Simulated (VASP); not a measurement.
# Sn in VASP: notebook, part 2 of 2

VASP 6.6.1. Earlier steps stand in the parts before.

**3. Electric field gradients, LDA (28.13 Å³/atom)**

This run uses another cell than the first one, of 28.13 Å³/atom.

The input, INCAR:

```
PREC = Accurate
ENCUT = 520
EDIFF = 1E-8
ISMEAR = -1
SIGMA = 0.05
LREAL = False
LASPH = True
NELM = 60
ALGO = Normal
ISIF = 2
LWAVE = False
LCHARG = False
LEFG = True
NBANDS = 21
```

The input, KPOINTS:

```
regular mesh
0
Gamma
  15 15 15
```

The input, POSCAR:

```
Sn
1.0
   -2.9542208476      2.9542208476      1.6115820057
    2.9542208476     -2.9542208476      1.6115820057
    2.9542208476      2.9542208476     -1.6115820057
Sn
2
Direct
    0.0000000000      0.0000000000      0.0000000000
    0.7500000000      0.2500000000      0.5000000000
```

Potentials or basis: VASP PAW LDA potentials, release 64 (Sn_d).

The run is started by

```
$ cat potpaw_LDA.64/Sn_d/POTCAR > POTCAR
$ mpirun -np 1 vasp_std > vasp.out
```

OUTCAR:

```text
PREC = Accurate
   ENCUT = 520
   EDIFF = 1E-8
   ISMEAR = -1
   LREAL = False
   LASPH = True
   NELM = 60
   ISIF = 2

 ion  position               nearest neighbor table
   1  0.000  0.000  0.000-   2 3.06   2 3.06   2 3.06   2 3.06
   2  0.750  0.250  0.500-   1 3.06   1 3.06   1 3.06   1 3.06

  LATTYP: Found a body centered tetragonal cell.
 ALAT       =     5.9084416952
 C/A-ratio  =     0.5455184595

  Lattice vectors:

 A1 = (  -2.9542208476,   2.9542208476,   1.6115820057)
 A2 = (   2.9542208476,  -2.9542208476,   1.6115820057)
 A3 = (   2.9542208476,   2.9542208476,  -1.6115820057)

Analysis of symmetry for initial positions (statically):
=====================================================================
 Subroutine PRICEL returns:
 Original cell was already a primitive cell.

 Routine SETGRP: Setting up the symmetry group for a
 body centered tetragonal supercell.

 Subroutine GETGRP returns: Found 16 space group operations
 (whereof  8 operations were pure point group operations)
 out of a pool of 16 trial point group operations.

The static configuration has the point symmetry D_2d.
 The point group associated with its full space group is D_4h.

Analysis of symmetry for dynamics (positions and initial velocities):
=====================================================================
 Subroutine PRICEL returns:
 Original cell was already a primitive cell.

 Routine SETGRP: Setting up the symmetry group for a
 body centered tetragonal supercell.

 Subroutine GETGRP returns: Found 16 space group operations
 (whereof  8 operations were pure point group operations)
 out of a pool of 16 trial point group operations.

The dynamic configuration has the point symmetry D_2d.
 The point group associated with its full space group is D_4h.

 Subroutine INISYM returns: Found 16 space group operations
 (whereof  8 operations are pure point group operations),
 and found     1 'primitive' translations

----------------------------------------------------------------------------------------

                                     Primitive cell

  volume of cell :      56.2598

  direct lattice vectors                    reciprocal lattice vectors
    -2.954220848  2.954220848  1.611582006     0.000000000  0.169249364  0.310254147
     2.954220848 -2.954220848  1.611582006     0.169249364  0.000000000  0.310254147
     2.954220848  2.954220848 -1.611582006     0.169249364  0.169249364  0.000000000

  length of vectors
     4.477950222  4.477950222  4.477950222     0.353416161  0.353416161  0.239354746

  position of ions in fractional coordinates (direct lattice)
     0.000000000  0.000000000  0.000000000
     0.750000000  0.250000000  0.500000000

  ion indices of the primitive-cell ions
[... 69 lines left out ...]
   ISPIN  =      1    spin polarized calculation?
   LNONCOLLINEAR =      F non collinear calculations
   LSORBIT =      F    spin-orbit coupling
   LASPH  =      T    aspherical Exc in radial PAW
   ENCUT  =  520.0 eV  38.22 Ry    6.18 a.u.   8.33  8.33  8.33*2*pi/ulx,y,z
   NELM   =     60;   NELMIN=  2; NELMDL= -5     # of ELM steps
   EDIFF  = 0.1E-07   stopping-criterion for ELM
   LREAL  =      F    real-space projection
   EDIFFG = 0.1E-06   stopping-criterion for IOM
   NSW    =      0    number of steps for IOM
   IBRION =     -1    ionic relax: 0-MD 1-quasi-New 2-CG
   NFREE  =      0    steps in history (QN), initial steepest desc. (CG)
   ISIF   =      2    stress and relaxation
   ISYM   =      2    0-nonsym 1-usesym 2-fastsym
   POTIM  = 0.5000    time-step for ionic-motion
   TEBEG  =    0.0;   TEEND  =   0.0 temperature during run
   PSTRESS=    0.0 pullay stress
   NELECT =      28.0000    total number of electrons
   NUPDOWN=      -1.0000    fix difference up-down
   EMIN   =  10.00;   EMAX   =-10.00  energy-range for DOS
   EFERMI =   0.00;   METHOD = LEGACY
   ISMEAR =    -1;   SIGMA  =   0.05  broadening in eV -4-tet -1-fermi 0-gaus
   EFERMI_NEDOS =   21; number of points for ismear=-14 and -15
   IALGO  =     38    algorithm
   IMIX   =      4    mixing-type and parameters
     AMIX     =   0.40;   BMIX     =  1.00
     AMIX_MAG =   1.60;   BMIX_MAG =  1.00
  volume/ion in A,a.u.               =      28.13       189.83
  Fermi-wavevector in a.u.,A,eV,Ry     =   1.297363  2.451660 22.900645  1.683150
  Thomas-Fermi vector in A             =   2.428760
   LORBIT       =      0    0 simple, 1 ext, 2 COOP (PROOUT), +10 PAW based schemes
   GGA     = CA    functional components
   LHFCALC =     F    Hartree Fock is set to
   AEXX    =    0.0000 exact exchange contribution
   IVDW    =     0    specifies the selected vdW correction
   LEPSILON=     F    determine dielectric tensor
   LRPA    =     F    only Hartree local field effects (RPA)
 non-spin polarized calculation
  energy-cutoff  :      520.00
  volume of cell :       56.26
 maximum number of plane-waves:      1533
 NGX is ok and might be reduce to    36

 number of electron      27.9999988 magnetization

 Free energy of the ion-electron system (eV)
  ---------------------------------------------------
  ext. energy  EPLUGINS =         0.00000000
  ---------------------------------------------------
  free energy    TOTEN  =        -8.93578512 eV

  energy without entropy =       -8.92768283  energy(sigma->0) =       -8.93173397

 E-fermi :   7.2459     XC(G=0): -10.3789

 val. band max:        7.2388440972   @ k =   0.2667   0.0667  -0.0000
 cond. band min:       7.2629066447   @ k =  -0.2000  -0.2667   0.1333
 fundamental gap:      0.0240625475
 Fermi energy:         7.2459269274

 k-point     1 :       0.0000    0.0000    0.0000
  band No.  band energies     occupation
      1     -14.2404      2.00000
      2     -14.1634      2.00000
      3     -14.1216      2.00000
      4     -14.1121      2.00000
      5     -13.9779      2.00000
      6     -13.9779      2.00000
[... 565 lines left out ...]
     20      14.3518      0.00000
     21      15.1850      0.00000

 [... further k-points ...]
[... 5 lines left out ...]
  --------------------------------------------------------------------------------------
  -------------------------------------------------------------------------------------
  Total       -1.1728528     -1.1728528     -1.4673190      0.0000000     -0.0000000      0.0000000
  in kB      -33.4007147    -33.4007147    -41.7865789      0.0000000     -0.0000000      0.0000000
  external PRESSURE =     -36.1960027 kB  Pullay stress =       0.0000000 kB

 VOLUME and BASIS-vectors are now :
 -----------------------------------------------------------------------------
  energy-cutoff  :      520.00
  volume of cell :       56.26
      direct lattice vectors                 reciprocal lattice vectors
    -2.954220848  2.954220848  1.611582006     0.000000000  0.169249364  0.310254147
     2.954220848 -2.954220848  1.611582006     0.169249364  0.000000000  0.310254147
     2.954220848  2.954220848 -1.611582006     0.169249364  0.169249364  0.000000000

 POSITION                                       TOTAL-FORCE (eV/Angst)
 -----------------------------------------------------------------------------------
      0.00000      0.00000      0.00000         0.000000     -0.000000      0.000000
      0.00000      2.95422      0.80579        -0.000000      0.000000     -0.000000
 -----------------------------------------------------------------------------------
    total drift:                               -0.000000      0.000000     -0.000000

  FREE ENERGIE OF THE ION-ELECTRON SYSTEM (eV)
  ---------------------------------------------------
  free  energy   TOTEN  =        -8.9357851168 eV

  energy  without entropy=       -8.9276828290  energy(sigma->0) =       -8.93173397

 Electric field gradients (V/A^2)
---------------------------------------------------------------------
 ion       V_xx      V_yy      V_zz      V_xy      V_xz      V_yz
---------------------------------------------------------------------
   1     -21.730   -21.730    43.459     0.002     0.002     0.002
   2     -21.730   -21.730    43.459     0.002     0.002     0.002
---------------------------------------------------------------------

 Electric field gradients after diagonalization (V/A^2)
 (convention: |V_zz| > |V_xx| > |V_yy|)
----------------------------------------------------------------------
 ion       V_xx      V_yy      V_zz     asymmetry (V_yy - V_xx)/ V_zz
----------------------------------------------------------------------
   1     -21.732   -21.728    43.459       0.000
   2     -21.732   -21.728    43.459       0.000
----------------------------------------------------------------------

           NMR quadrupolar parameters

 Cq : quadrupolar parameter    Cq=e*Q*V_zz/h
 eta: asymmetry parameters     (V_yy - V_xx)/ V_zz
 Q  : nuclear electric quadrupole moment in mb (millibarn)
----------------------------------------------------------------------
 ion       Cq(MHz)       eta       Q (mb)
----------------------------------------------------------------------
   1       0.105       0.000       1.000
   2       0.105       0.000       1.000
----------------------------------------------------------------------
```

stdout:

```text
POSCAR found type information on POSCAR Sn
 POSCAR found :  1 types and       2 ions
 scaLAPACK will be used
 LDA part: xc-table for (Slater(with rela. corr.)+CA(PZ))
 , standard interpolation
 POSCAR, INCAR and KPOINTS ok, starting setup
 FFT: planning ... GRIDC
 FFT: planning ... GRID_SOFT
 FFT: planning ... GRID
 WAVECAR not read
 entering main loop
ion   1

ion   2
```

It took 3.2 min on 1 thread of Intel Xeon Platinum 8488C (Sapphire Rapids), shared host; peak memory 0.37 GiB.

What came out:

* Free energy: -8.9358 eV
* Pressure: -3.6 GPa
* Band gap on the k mesh: zero (bands 14 and 15 overlap by 4.07 eV)
* Largest electric field gradient by atom: Sn +43.5 V/Å²

Electric field gradients, principal values (V/Å²):
| atom | least | middle | greatest (by size) |
| --- | --- | --- | --- |
| 1 Sn | -21.728 | -21.732 | 43.459 |
| 2 Sn | -21.728 | -21.732 | 43.459 |

Caveat: the cell stands under tension; without QUAD_EFG the Cq values of the log hold for a quadrupole moment of 1 mb, not for the nuclei; spin-orbit coupling is left out, which moves the levels of the heavy elements.

**4. Electric field gradients, LDA (28.13 Å³/atom)**

This run uses another cell than the first one, of 28.13 Å³/atom.

The input, INCAR:

```
SYSTEM = Sn
ALGO = Normal
EDIFF = 1E-8
ENCUT = 520
GGA = CA
ISIF = 2
ISMEAR = -1
LASPH = .TRUE.
LCHARG = .FALSE.
LEFG = .TRUE.
LREAL = .FALSE.
LWAVE = .FALSE.
NBANDS = 21
NELM = 100
PREC = Accurate
SIGMA = 0.05
```

The input, KPOINTS:

```
k-points
0
G
  15 15 15
  0 0 0
```

POSCAR is that of step 3.

Potentials or basis: VASP PAW LDA potentials, release 64 (Sn_d).

The run is started by

```
$ cat potpaw_LDA.64/Sn_d/POTCAR > POTCAR
$ mpirun -np 1 vasp_std > vasp.out
```

OUTCAR:

```text
SYSTEM = Sn
   EDIFF = 1E-8
   ENCUT = 520
   GGA = CA
   ISIF = 2
   ISMEAR = -1
   LASPH = .TRUE.
   LREAL = .FALSE.
   NELM = 100
   PREC = Accurate

 ion  position               nearest neighbor table
   1  0.000  0.000  0.000-   2 3.06   2 3.06   2 3.06   2 3.06
   2  0.750  0.250  0.500-   1 3.06   1 3.06   1 3.06   1 3.06

  LATTYP: Found a body centered tetragonal cell.
 ALAT       =     5.9084416952
 C/A-ratio  =     0.5455184595

  Lattice vectors:

 A1 = (  -2.9542208476,   2.9542208476,   1.6115820057)
 A2 = (   2.9542208476,  -2.9542208476,   1.6115820057)
[... 791 lines left out ...]
  free  energy   TOTEN  =        -8.9357851168 eV

  energy  without entropy=       -8.9276828290  energy(sigma->0) =       -8.93173397

 Electric field gradients (V/A^2)
---------------------------------------------------------------------
 ion       V_xx      V_yy      V_zz      V_xy      V_xz      V_yz
---------------------------------------------------------------------
   1     -21.730   -21.730    43.459     0.002     0.002     0.002
   2     -21.730   -21.730    43.459     0.002     0.002     0.002
---------------------------------------------------------------------

 Electric field gradients after diagonalization (V/A^2)
 (convention: |V_zz| > |V_xx| > |V_yy|)
----------------------------------------------------------------------
 ion       V_xx      V_yy      V_zz     asymmetry (V_yy - V_xx)/ V_zz
----------------------------------------------------------------------
   1     -21.732   -21.728    43.459       0.000
   2     -21.732   -21.728    43.459       0.000
----------------------------------------------------------------------

           NMR quadrupolar parameters

 Cq : quadrupolar parameter    Cq=e*Q*V_zz/h
 eta: asymmetry parameters     (V_yy - V_xx)/ V_zz
 Q  : nuclear electric quadrupole moment in mb (millibarn)
----------------------------------------------------------------------
 ion       Cq(MHz)       eta       Q (mb)
----------------------------------------------------------------------
   1       0.105       0.000       1.000
   2       0.105       0.000       1.000
----------------------------------------------------------------------
```

It took 3.2 min on 1 thread of Intel Xeon Platinum 8488C (Sapphire Rapids), shared host; peak memory 0.38 GiB.

What came out:

| Item | Value |
| --- | --- |
| Free energy | -8.9358 eV |
| Pressure | -3.6 GPa |
| Band gap on the k mesh | zero (bands 14 and 15 overlap by 4.07 eV) |
| Largest electric field gradient by atom | Sn +43.5 V/Å² |

Electric field gradients, principal values (V/Å²):
```csv
atom,least,middle,greatest (by size)
1 Sn,-21.728,-21.732,43.459
2 Sn,-21.728,-21.732,43.459
```

Caveat: the cell stands under tension; without QUAD_EFG the Cq values of the log hold for a quadrupole moment of 1 mb, not for the nuclei; spin-orbit coupling is left out, which moves the levels of the heavy elements.

The gap in the log of VASP goes by the Fermi energy; the results here count the filled bands.